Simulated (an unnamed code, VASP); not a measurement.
**SnP5 in VASP and in the unnamed code**

```
Sn P
1.0
     0.00000    3.90080    3.90080
     3.90080    0.00000    3.90080
     3.90080    3.90080    0.00000
Sn P
1 5
Direct
  0.00000 0.00000 0.00000
  0.80861 0.39713 0.39713
  0.75000 0.75000 0.75000
  0.39713 0.39713 0.80861
  0.39713 0.80861 0.39713
  0.39713 0.39713 0.39713
```

Change from the starting cell: species swapped into the Be5Au type (F-43m, No. 216).

Alike in both runs: functional PBE; k mesh 8 × 8 × 8; occupations gaussian, width 0.1 eV; no spin polarisation.

The unnamed code relaxed the structure, and its values are those at the end. VASP's run is a single point on that final structure, the one shown.

|  | VASP | unnamed code |
| --- | --- | --- |
| version | VASP 6.6.1 | unnamed code |
| potentials or method | VASP PAW PBE potentials, release 64 (Sn_d, P) | scalar-relativistic, plane waves, PAW |
| plane-wave cutoff (eV) | 500 | 420 |
| valence electrons in the cell | 39 | 39 |

The unnamed code gave:

| Quantity | Value |
| --- | --- |
| gap on the k mesh at the Fermi level (eV) | none |
| pressure (GPa) | 0.0 |
| rms of the force components (eV/Å) | 0.000 |

Q: What did VASP give for the same quantities?

A: gap on the k mesh at the Fermi level (eV): none; pressure (GPa): -0.2; rms of the force components (eV/Å): 0.047.

A gap of «none» marks a metal or a gap that the smearing closes.

Time and hardware:

|  | VASP | unnamed code |
| --- | --- | --- |
| wall time | not given | 143 s |
| run on | 1 core | 1 thread |
| processor | virtual AMD Turin | Intel Xeon at 2.5 GHz (Skylake/Cascade Lake) |
| launch command | `mpirun -np 1 vasp_std > vasp.out` | `dft run input.yaml --threads 1 --pin off --max-ram 2560MiB --backend cpu --events-out ev --progress --plain --runs-dir out` |

Each time is that of a single run on a shared host, so it is rough. The unnamed code's time covers its whole relaxation, of 9 steps. The unnamed code was a development build. These times show the scale of the cost.
